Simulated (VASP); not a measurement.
Here is a VASP 6.6.1 calculation.

Contents of INCAR:

```
ALGO = Normal
EDIFF = 1E-6
ENCUT = 500
GGA = PE
GGA_COMPAT = F
ISIF = 2
ISMEAR = -1
LASPH = T
LCHARG = F
LREAL = F
LWAVE = F
NBANDS = 16
NELM = 120
PREC = Accurate
SIGMA = 0.05
```

Contents of KPOINTS:

```
k-points
0
Gamma
  7 7 7
```

POSCAR

```
TiTe
1.0
    3.5820182782      0.0000000000      0.0000000000
    0.0000000000      3.5820182782      0.0000000000
    0.0000000000      0.0000000000      3.5820182782
Ti Te
1 1
Direct
    0.0000000000      0.0000000000      0.0000000000
    0.5000000000      0.5000000000      0.5000000000
```

Potentials or basis: VASP PAW PBE potentials, release 64 (Ti_sv, Te).

Run with:

```sh
$ cat potpaw_PBE.64/Ti_sv/POTCAR potpaw_PBE.64/Te/POTCAR > POTCAR
$ mpirun -np 1 vasp_std > vasp.out
```

(1) Estimate the pressure.

(2) Estimate the band gap on the k mesh.

Results:

(1) -9.3 GPa.

(2) zero (bands 9 and 10 overlap by 1.76 eV).

Caveat: the cell stands under tension; spin-orbit coupling is left out, which moves the levels of the heavy elements.

Run time: the PBE single point behind this (2 atoms in its input) needed 26 s on one MPI rank of Intel Xeon 8259CL. The host was shared with other jobs.
